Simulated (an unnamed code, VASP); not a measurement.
C in VASP and in the unnamed code

```xyz
4
Lattice="2.4559 0.0000 0.0000 -1.2280 2.1269 0.0000 0.0000 0.0000 7.0106" Properties=species:S:1:pos:R:3 pbc="T T T"
C     1.2280    2.1269    1.7527
C     0.0000    0.0000    5.2580
C     0.0000    1.4179    1.7527
C     1.2280    0.7090    5.2580
```

Alike in both runs: task single point; functional r2SCAN; k mesh 15 × 15 × 5; occupations methfessel-paxton of order 1, width 1 eV; no spin polarisation.

|  | VASP | unnamed code |
| --- | --- | --- |
| version | VASP 6.6.1 | unnamed code |
| potentials or method | VASP PAW PBE potentials, release 64 (C) | plane waves (500 eV) with PAW, scalar-relativistic |
| plane-wave cutoff (eV) | 520 | 500 |
| valence electrons in the cell | 16 | 16 |

```tsv
	VASP	unnamed code	unnamed code less VASP
pressure (GPa)	0.6	-0.1	-0.64
traceless stress, the component that is largest in VASP (GPa)	-0.52	0.23	+0.754
```

VASP's potentials were made for PBE, not for r2SCAN. The functional is the same, so the differences come from potentials, cutoffs and numerics.

How long it took:

|  | VASP | unnamed code |
| --- | --- | --- |
| wall time | not given | 2.1 s |
| run on | 1 core | 2 threads |
| processor | Intel Xeon 6975P-C (Granite Rapids) | Intel Xeon Platinum 8375C (Ice Lake) |
| launch command | `mpirun -np 1 vasp_std > vasp.out` | `dft run input.yaml --threads 2 --pin off --max-ram 5120MiB --backend cpu --events-out ev --progress --plain --runs-dir out` |

Each run was timed once on a host shared with other jobs, which can slow it. A time includes anything else that the run computed. The unnamed code was a development build. These times show the scale of the cost.
